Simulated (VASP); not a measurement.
Here is a VASP 6.6.1 calculation.

The input INCAR:

```
SYSTEM = ZnO
PREC = Accurate
ENCUT = 520
EDIFF = 1E-6
ISMEAR = 0
SIGMA = 0.03
LREAL = Auto
LASPH = .True.
NELM = 120
ALGO = Normal
ISIF = 2
LWAVE = .False.
LCHARG = .False.
NBANDS = 366
GGA_COMPAT = .False.
NELMDL = -8
```

KPOINTS

```
regular mesh
0
Gamma
  1 1 1
  0 0 0
```

POSCAR

```
ZnO
1.0
    9.7500000000      0.0000000000      0.0000000000
    0.0000000000     10.4140000000      0.0000000000
    0.0000000000      0.0000000000     22.0673593120
Zn O
36 36
Direct
    0.1666666700      0.0000000000      0.1132895000
    0.0000000000      0.2500000000      0.1558045100
    0.0001613100      0.0016390300      0.2429194100
    0.1667947800      0.2531852400      0.2822874300
    0.1670036900      0.0030202900      0.3745814600
    0.0003200200      0.2713582500      0.3987704500
    0.1666666700      0.5000000000      0.1132895000
    0.0000000000      0.7500000000      0.1558045100
   -0.0000290900      0.5017132000      0.2428930800
    0.1666476700      0.7530378800      0.2823334600
    0.1665106700      0.5029624100      0.3745865800
   -0.0000465200      0.7718009000      0.3988193700
    0.5000000000      0.0000000000      0.1132895000
    0.3333333300      0.2500000000      0.1558045100
    0.3334169900      0.0016655000      0.2429241700
    0.5001008200      0.2530229400      0.2823189100
    0.5002908600      0.0029729900      0.3745659100
    0.3336661700      0.2716351500      0.3987791000
    0.5000000000      0.5000000000      0.1132895000
    0.3333333300      0.7500000000      0.1558045100
    0.3333203700      0.5016731200      0.2429297800
    0.5000188200      0.7531792900      0.2822598500
    0.4999093000      0.5030733400      0.3745417600
    0.3332352500      0.7714989200      0.3987673100
    0.8333333300      0.0000000000      0.1132895000
    0.6666666700      0.2500000000      0.1558045100
    0.6667883100      0.0017135600      0.2428843500
    0.8334851600      0.2531083300      0.2823319500
    0.8334722400      0.0029844700      0.3745328300
    0.6668929900      0.2718072100      0.3987921400
    0.8333333300      0.5000000000      0.1132895000
    0.6666666700      0.7500000000      0.1558045100
    0.6666237200      0.5016048700      0.2429162600
    0.8332873300      0.7531061700      0.2823075900
    0.8333643600      0.5029846900      0.3745413400
    0.6666156400      0.7714320700      0.3987899700
    0.1666666700      0.1885000000      0.1132895000
    0.0000000000      0.4385000000      0.1558045100
    0.0001185300      0.1912969000      0.2428447800
    0.1666286800      0.4430606200      0.2850446000
    0.1669924900      0.1931475500      0.3702835500
   -0.0000998800      0.4471426500      0.4136224400
    0.1666666700      0.6885000000      0.1132895000
    0.0000000000      0.9385000000      0.1558045100
   -0.0000093200      0.6913353200      0.2428397300
    0.1667895700      0.9429719000      0.2850710900
    0.1665281400      0.6931239300      0.3703469000
    0.0002390500      0.9475964700      0.4136164100
    0.5000000000      0.1885000000      0.1132895000
    0.3333333300      0.4385000000      0.1558045100
    0.3334204300      0.1913024300      0.2428379100
    0.4999778900      0.4429492600      0.2850454400
    0.5003002700      0.1931563700      0.3703236700
    0.3332517700      0.4474103900      0.4135946600
    0.5000000000      0.6885000000      0.1132895000
    0.3333333300      0.9385000000      0.1558045100
    0.3333471500      0.6913200700      0.2428432500
    0.5001350700      0.9430666000      0.2850318300
    0.4999566800      0.6931853000      0.3702569600
    0.3336410200      0.9472834900      0.4136235300
    0.8333333300      0.1885000000      0.1132895000
    0.6666666700      0.4385000000      0.1558045100
    0.6667967600      0.1913576100      0.2428427400
    0.8333269600      0.4430171300      0.2850238600
    0.8334482500      0.1931555500      0.3703204100
    0.6666219300      0.4475809900      0.4136404000
    0.8333333300      0.6885000000      0.1132895000
    0.6666666700      0.9385000000      0.1558045100
    0.6666756300      0.6912693300      0.2428371400
    0.8334448600      0.9430159100      0.2850120900
    0.8334271900      0.6931623800      0.3703152200
    0.6669254700      0.9472237400      0.4136313700
```

Potentials or basis: VASP PAW LDA potentials, release 64 (Zn, O).

The run is started by

```console
$ cat potpaw_LDA.64/Zn/POTCAR potpaw_LDA.64/O/POTCAR > POTCAR
$ mpirun -np 1 vasp_gam > vasp.out
```

(1) What does it give for the largest force?

(2) Estimate the band gap on the k mesh.

Results:

(1) 2.081 eV/Å.

(2) 0.66 eV.

Caveat: the k points lie up to 0.64 Å⁻¹ apart; there is no dipole correction, which matters where the two faces differ; semilocal functionals underestimate gaps, and a narrow one can read as zero.

Timing: the LDA single point behind this (72 atoms in its input) needed 89 min on one MPI rank of Intel Xeon 8259CL. The host was shared with other jobs, which can slow a run.
